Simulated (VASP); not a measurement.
# Fe in VASP: notebook

The runs below take Fe through single point, with revPBE+D4, PBEsol+D3(BJ).

Everything below comes from runs of VASP 6.6.1. Logs are shortened: lines on timing, memory, paths and dates and some standing lists are left out, and cuts for length are marked.

## Step 1: The cell of the first run

It takes space group Im-3m (No. 229, cubic). Conventional cell: a = 2.809 Å, b = 2.809 Å, c = 2.809 Å, α = 90.00°, β = 90.00°, γ = 90.00°. Fe (site symmetry m-3m) has 14 Fe at 2.43 to 2.81 Å within 3.2 Å.

## Step 2: Single point, revPBE+D4, collinear spin, ferromagnetic start

Contents of INCAR:

```
SYSTEM = Fe
PREC = Accurate ; ENCUT = 520
EDIFF = 1E-6 ; ISMEAR = -1
SIGMA = 0.05 ; LREAL = .False.
LASPH = .True. ; NELM = 150
ALGO = Fast ; ISIF = 2
LWAVE = .False. ; LCHARG = .False.
ISPIN = 2 ; MAGMOM = 3
LORBIT = 11 ; LMAXMIX = 4
GGA = RE ; IVDW = 13
NBANDS = 14
```

Contents of KPOINTS:

```
Automatic mesh
0
Gamma
  13 13 13
  0 0 0
```

Contents of POSCAR:

```
Fe
1.0
    0.0000000000      1.9862539352      1.9862678524
    1.4044562937      0.0000000000      1.9862678524
    1.4044562937      1.9862539352      0.0000000000
Fe
1
Direct
    0.0000000000      0.0000000000      0.0000000000
```

Potentials or basis: VASP PAW PBE potentials, release 64 (Fe).

Started as:

```console
$ cat potpaw_PBE.64/Fe/POTCAR > POTCAR
$ mpirun -np 1 vasp_std > vasp.out
```

OUTCAR:

```text
SYSTEM = Fe
   PREC = Accurate
   ENCUT = 520
   EDIFF = 1E-6
   ISMEAR = -1
   LREAL = .False.
   LASPH = .True.
   NELM = 150
   ISIF = 2
   ISPIN = 2
   LORBIT = 11
   GGA = RE
   IVDW = 13

 ion  position               nearest neighbor table
   1  0.000  0.000  0.000-

  LATTYP: Found a face centered orthorhombic cell.
 ALAT       =     2.8089125874
 B/A-ratio  =     1.4142511548
 C/A-ratio  =     1.4142610641

  Lattice vectors:

 A1 = (   0.0000000000,   1.9862539352,   1.9862678524)
 A2 = (   1.4044562937,   0.0000000000,   1.9862678524)
 A3 = (   1.4044562937,   1.9862539352,   0.0000000000)

Analysis of symmetry for initial positions (statically):
=====================================================================
 Subroutine PRICEL returns:
 Original cell was already a primitive cell.

 Routine SETGRP: Setting up the symmetry group for a
 face centered orthorhombic supercell.

 Subroutine GETGRP returns: Found  8 space group operations
 (whereof  8 operations were pure point group operations)
 out of a pool of  8 trial point group operations.

The static configuration has the point symmetry D_2h.

Analysis of symmetry for dynamics (positions and initial velocities):
=====================================================================
 Subroutine PRICEL returns:
 Original cell was already a primitive cell.

 Routine SETGRP: Setting up the symmetry group for a
 face centered orthorhombic supercell.

 Subroutine GETGRP returns: Found  8 space group operations
 (whereof  8 operations were pure point group operations)
 out of a pool of  8 trial point group operations.

The dynamic configuration has the point symmetry D_2h.

Analysis of structural, dynamic, and magnetic symmetry:
=====================================================================
 Subroutine PRICEL returns:
 Original cell was already a primitive cell.

 Routine SETGRP: Setting up the symmetry group for a
 face centered orthorhombic supercell.

 Subroutine GETGRP returns: Found  8 space group operations
 (whereof  8 operations were pure point group operations)
 out of a pool of  8 trial point group operations.

The overall configuration has the point symmetry D_2h.

 Subroutine INISYM returns: Found  8 space group operations
 (whereof  8 operations are pure point group operations),
 and found     1 'primitive' translations

----------------------------------------------------------------------------------------

                                     Primitive cell

  volume of cell :      11.0818

  direct lattice vectors                    reciprocal lattice vectors
     0.000000000  1.986253935  1.986267852    -0.356009655  0.251730149  0.251728386
     1.404456294  0.000000000  1.986267852     0.356009655 -0.251730149  0.251728386
     1.404456294  1.986253935  0.000000000     0.356009655  0.251730149 -0.251728386

  length of vectors
     2.808997094  2.432644130  2.432632766     0.503466109  0.503466109  0.503466109

  position of ions in fractional coordinates (direct lattice)
     0.000000000  0.000000000  0.000000000

  ion indices of the primitive-cell ions
   primitive index   ion index
                 1           1

----------------------------------------------------------------------------------------

 KPOINTS: Automatic mesh

Automatic generation of k-mesh.
 Grid dimensions read from file:
 generate k-points for:   13   13   13

 Generating k-lattice:

  Cartesian coordinates                     Fractional coordinates (reciprocal lattice)
    -0.027385358  0.019363858  0.019363722     0.076923077  0.000000000 -0.000000000
     0.027385358 -0.019363858  0.019363722     0.000000000  0.076923077  0.000000000
     0.027385358  0.019363858 -0.019363722    -0.000000000  0.000000000  0.076923077

  Length of vectors
     0.038728162  0.038728162  0.038728162

  Shift w.r.t. Gamma in fractional coordinates (k-lattice)
     0.000000000  0.000000000  0.000000000

 Subroutine IBZKPT returns following result:
 ===========================================

 Found    343 irreducible k-points:

 Following reciprocal coordinates:
            Coordinates               Weight
  0.000000  0.000000  0.000000      1.000000
  0.076923  0.000000 -0.000000      8.000000
  0.153846 -0.000000  0.000000      8.000000
  0.230769 -0.000000 -0.000000      8.000000
  0.307692 -0.000000  0.000000      8.000000
  0.384615 -0.000000  0.000000      8.000000
[... 16 lines left out ...]
  0.076923  0.461538  0.076923      8.000000
 -0.307692  0.076923  0.000000      8.000000
 [... further k-points ...]
   k-points           NKPTS =    343   k-points in BZ     NKDIM =    343   number of bands    NBANDS=     14
   number of dos      NEDOS =    301   number of ions     NIONS =      1
   total plane-waves  NPLWV =   7776
   dimension x,y,z NGX =    24 NGY =   18 NGZ =   18
   dimension x,y,z NGXF=    48 NGYF=   36 NGZF=   36
   ions per type =               1
   NGX,Y,Z   is equivalent  to a cutoff of  14.20, 12.30, 12.30 a.u.
   NGXF,Y,Z  is equivalent  to a cutoff of  28.41, 24.60, 24.60 a.u.
 SYSTEM =  Fe
   PREC   = accura    normal or accurate (medium, high low for compatibility)
   ISTART =      0    job   : 0-new  1-cont  2-samecut
   ICHARG =      2    charge: 1-file 2-atom 10-const
   ISPIN  =      2    spin polarized calculation?
   LNONCOLLINEAR =      F non collinear calculations
   LSORBIT =      F    spin-orbit coupling
   LASPH  =      T    aspherical Exc in radial PAW
   ENCUT  =  520.0 eV  38.22 Ry    6.18 a.u.   5.22  4.52  4.52*2*pi/ulx,y,z
   NELM   =    150;   NELMIN=  2; NELMDL= -5     # of ELM steps
   EDIFF  = 0.1E-05   stopping-criterion for ELM
   LREAL  =      F    real-space projection
   EDIFFG = 0.1E-04   stopping-criterion for IOM
   NSW    =      0    number of steps for IOM
   IBRION =     -1    ionic relax: 0-MD 1-quasi-New 2-CG
   NFREE  =      0    steps in history (QN), initial steepest desc. (CG)
   ISIF   =      2    stress and relaxation
   ISYM   =      2    0-nonsym 1-usesym 2-fastsym
   POTIM  = 0.5000    time-step for ionic-motion
   TEBEG  =    0.0;   TEEND  =   0.0 temperature during run
   PSTRESS=    0.0 pullay stress
   NELECT =       8.0000    total number of electrons
   NUPDOWN=      -1.0000    fix difference up-down
   EMIN   =  10.00;   EMAX   =-10.00  energy-range for DOS
   EFERMI =   0.00;   METHOD = LEGACY
   ISMEAR =    -1;   SIGMA  =   0.05  broadening in eV -4-tet -1-fermi 0-gaus
   EFERMI_NEDOS =   21; number of points for ismear=-14 and -15
   IALGO  =     68    algorithm
   IMIX   =      4    mixing-type and parameters
     AMIX     =   0.40;   BMIX     =  1.00
     AMIX_MAG =   1.60;   BMIX_MAG =  1.00
  volume/ion in A,a.u.               =      11.08        74.78
  Fermi-wavevector in a.u.,A,eV,Ry     =   1.468592  2.775237 29.344544  2.156763
  Thomas-Fermi vector in A             =   2.584071
   LORBIT       =     11    0 simple, 1 ext, 2 COOP (PROOUT), +10 PAW based schemes
   GGA     = RE    functional components
   LHFCALC =     F    Hartree Fock is set to
   AEXX    =    0.0000 exact exchange contribution
   IVDW    =    13    specifies the selected vdW correction
   LEPSILON=     F    determine dielectric tensor
   LRPA    =     F    only Hartree local field effects (RPA)
 spin polarized calculation
 RMM-DIIS sequential band-by-band and
  energy-cutoff  :      520.00
  volume of cell :       11.08
 maximum number of plane-waves:       321
 NGX is ok and might be reduce to    24

 number of electron       8.0000004 magnetization       2.1170909

 Free energy of the ion-electron system (eV)
  ---------------------------------------------------
  ext. energy  EPLUGINS =         0.00000000
  ---------------------------------------------------
  free energy    TOTEN  =        -7.84648152 eV

  energy without entropy =       -7.83785982  energy(sigma->0) =       -7.84217067

 E-fermi :   6.1875     XC(G=0): -13.1958

 val. band max:        6.1835250769   @ k =   0.3077  -0.0769   0.3846
 cond. band min:       6.1909240539   @ k =  -0.2308   0.3846   0.3077
 fundamental gap:      0.0073989770
 Fermi energy:         6.1875430805

 spin component 1

 k-point     1 :       0.0000    0.0000    0.0000
  band No.  band energies     occupation
      1      -2.3803      1.00000
      2       3.8343      1.00000
      3       3.8345      1.00000
      4       3.8345      1.00000
      5       5.0640      1.00000
      6       5.0641      1.00000
      7      31.4379      0.00000
      8      31.4381      0.00000
      9      31.4387      0.00000
     10      36.6846      0.00000
     11      36.6851      0.00000
     12      39.1789      0.00000
     13      39.1799      0.00000
     14      39.1800      0.00000

 k-point     2 :       0.0769    0.0000   -0.0000
  band No.  band energies     occupation
      1      -2.1311      1.00000
      2       3.7654      1.00000
      3       3.8277      1.00000
      4       3.9703      1.00000
      5       4.9977      1.00000
      6       5.0698      1.00000
      7      29.9239      0.00000
      8      31.0691      0.00000
      9      31.2855      0.00000
     10      35.9354      0.00000
     11      36.5934      0.00000
     12      36.7813      0.00000
     13      37.8541      0.00000
     14      39.8209      0.00000
[... 343 lines left out ...]
      1       1.2525      1.00000
      2       2.7929      1.00000
      3       4.7171      1.00000
      4       5.1405      1.00000
      5       5.6786      0.99996
      6       7.1732      0.00000
      7      15.1532      0.00000
      8      23.9602      0.00000
      9      26.5061      0.00000
     10      31.0459      0.00000
     11      35.2964      0.00000
     12      39.8790      0.00000
     13      44.4875      0.00000
     14      49.1168      0.00000

 k-point    24 :      -0.3077    0.0769    0.0000
  band No.  band energies     occupation
      1       1.0837      1.00000
      2       2.9533      1.00000
      3       4.0159      1.00000
      4       5.0350      1.00000
      5       5.3134      1.00000
      6       6.2615      0.18543
      7      18.0435      0.00000
      8      24.7371      0.00000
      9      27.5827      0.00000
     10      31.2157      0.00000
     11      35.3700      0.00000
     12      38.8071      0.00000
     13      43.2278      0.00000
     14      48.4444      0.00000

 [... further k-points ...]

 spin component 2

 k-point     1 :       0.0000    0.0000    0.0000
  band No.  band energies     occupation
      1      -2.2543      1.00000
      2       5.6856      0.99996
      3       5.6856      0.99996
      4       5.6858      0.99996
      5       7.8415      0.00000
      6       7.8416      0.00000
      7      31.1311      0.00000
      8      31.1313      0.00000
      9      31.1319      0.00000
     10      36.8447      0.00000
     11      36.8450      0.00000
     12      39.7606      0.00000
     13      39.7616      0.00000
     14      39.7616      0.00000

 k-point     2 :       0.0769    0.0000   -0.0000
  band No.  band energies     occupation
      1      -2.0038      1.00000
      2       5.6029      0.99999
      3       5.6698      0.99997
      4       5.8330      0.99917
      5       7.7521      0.00000
      6       7.8478      0.00000
      7      29.8468      0.00000
      8      30.8419      0.00000
      9      31.0640      0.00000
     10      36.2050      0.00000
     11      37.3948      0.00000
     12      37.4407      0.00000
     13      38.0830      0.00000
     14      40.3318      0.00000
[... 343 lines left out ...]
      1       2.3762      1.00000
      2       4.4449      1.00000
      3       5.8776      0.99797
      4       7.6263      0.00000
      5       8.1626      0.00000
      6       8.9296      0.00000
      7      16.2602      0.00000
      8      24.1902      0.00000
      9      26.9780      0.00000
     10      31.3769      0.00000
     11      35.8774      0.00000
     12      39.9670      0.00000
     13      44.7414      0.00000
     14      49.7210      0.00000

 k-point    24 :      -0.3077    0.0769    0.0000
  band No.  band energies     occupation
      1       1.7630      1.00000
      2       4.6349      1.00000
      3       5.2974      1.00000
      4       7.5146      0.00000
      5       8.0418      0.00000
      6       8.2557      0.00000
      7      18.8924      0.00000
      8      24.9859      0.00000
      9      28.1056      0.00000
     10      31.4825      0.00000
     11      35.9144      0.00000
     12      39.0155      0.00000
     13      43.3927      0.00000
     14      48.7559      0.00000

 [... further k-points ...]

------------------------ aborting loop because EDIFF is reached ----------------------------------------

  DFT-D4 for vdW energy calculation

  Edisp (eV):   -0.60214

  FORCE on cell =-STRESS in cart. coord.  units (eV):
  Direction    XX          YY          ZZ          XY          YZ          ZX
  --------------------------------------------------------------------------------------
  -------------------------------------------------------------------------------------
  Total      -0.00579    -0.00622    -0.00625     0.00000     0.00000     0.00000
  in kB      -0.83711    -0.89873    -0.90388     0.00000     0.00000     0.00000
  external pressure =       -0.88 kB  Pullay stress =        0.00 kB

 VOLUME and BASIS-vectors are now :
 -----------------------------------------------------------------------------
  energy-cutoff  :      520.00
  volume of cell :       11.08
      direct lattice vectors                 reciprocal lattice vectors
     0.000000000  1.986253935  1.986267852    -0.356009655  0.251730149  0.251728386
     1.404456294  0.000000000  1.986267852     0.356009655 -0.251730149  0.251728386
     1.404456294  1.986253935  0.000000000     0.356009655  0.251730149 -0.251728386

 POSITION                                       TOTAL-FORCE (eV/Angst)
 -----------------------------------------------------------------------------------
      0.00000      0.00000      0.00000        -0.000000      0.000000      0.000000
 -----------------------------------------------------------------------------------
    total drift:                                0.000000      0.000000      0.000000

  FREE ENERGIE OF THE ION-ELECTRON SYSTEM (eV)
  ---------------------------------------------------
  free  energy   TOTEN  =        -8.4486186617 eV

  energy  without entropy=       -8.4399969635  energy(sigma->0) =       -8.44430781

 total charge

# of ion       s       p       d       tot
------------------------------------------
    1        0.498   0.564   6.256   7.317

 magnetization (x)

# of ion       s       p       d       tot
------------------------------------------
    1       -0.015  -0.062   2.189   2.113
```

Wall time 33 s (1 thread of Intel Xeon 6975P-C (Granite Rapids), shared host); peak memory 0.2 GiB.

Results:

```
Free energy                                           : -8.4486 eV
Pressure                                              : -0.1 GPa
Net moment                                            : 2.12 μB per cell
Site moments                                          : Fe +2.11 μB
Valence electrons inside the program's atomic spheres : Fe 7.32
Dispersion energy per atom                            : -0.602 eV
```

Levels at points of the mesh, in eV from the Fermi level:
Spin up:
| k point | band 3 | band 4 | band 5 | band 6 | band 7 | band 8 |
| --- | --- | --- | --- | --- | --- | --- |
| (0.00, 0.00, 0.00) | -2.35 | -2.35 | -1.12 | -1.12 | 25.25 | 25.25 |
Spin down:
```
           k point  band 1  band 2  band 3  band 4  band 5  band 6  band 7
(0.00, 0.00, 0.00)   -8.44   -0.50   -0.50   -0.50    1.65    1.65   24.94
```

Caveat: the PAW data sets were made with another functional, which shifts forces and pressure a little.

## Step 3: Single point, PBEsol+D3(BJ), collinear spin, ferromagnetic start

This run uses another cell than the first one, of 10.55 Å³/atom.

Contents of INCAR:

```
PREC = Accurate
ENCUT = 520
EDIFF = 1E-6
ISMEAR = -1
SIGMA = 0.05
LREAL = F
LASPH = T
NELM = 150
ALGO = Fast
ISIF = 2
LWAVE = F
LCHARG = T
ISPIN = 2
MAGMOM = 3
LORBIT = 11
LMAXMIX = 4
GGA = PS
IVDW = 12
LELF = T
LVHAR = T
NBANDS = 14
```

Contents of KPOINTS:

```
Automatic mesh
0
Gamma
  13 13 13
```

Contents of POSCAR:

```
Fe
1.0
    0.0000000000      1.9536499128      1.9538066803
    1.3817855788      0.0000000000      1.9538066803
    1.3817855788      1.9536499128      0.0000000000
Fe
1
Direct
    0.0000000000      0.0000000000      0.0000000000
```

Potentials or basis: VASP PAW PBE potentials, release 64 (Fe).

Started as:

```console
$ cat potpaw_PBE.64/Fe/POTCAR > POTCAR
$ mpirun -np 1 vasp_std > vasp.out
```

It took 64 s on 1 thread of Intel Xeon Platinum 8559C (Emerald Rapids), shared host; peak memory 0.21 GiB.

It converged, with:

| Item | Value |
| --- | --- |
| Free energy | -9.2758 eV |
| Pressure | -0.2 GPa |
| Band gap on the k mesh | zero (filled and empty bands overlap) |
| Net moment | 2.03 μB per cell |
| Site moments | Fe +2.01 μB |
| Valence electrons inside the program's atomic spheres | Fe 7.44 |
| Dispersion energy per atom | -0.358 eV |

Levels at points of the mesh, in eV from the Fermi level:
Spin up:
```csv
k point,band 3,band 4,band 5,band 6,band 7,band 8
"(0.00, 0.00, 0.00)",-2.51,-2.51,-1.10,-1.10,25.58,25.58
```
Spin down:
```csv
k point,band 1,band 2,band 3,band 4,band 5,band 6,band 7,band 8
"(0.00, 0.00, 0.00)",-8.78,-0.75,-0.75,-0.75,1.42,1.42,25.51,25.52
```

Caveat: the PAW data sets were made with another functional, which shifts forces and pressure a little.

The gap in the log of VASP goes by the Fermi energy; the results here count the filled bands.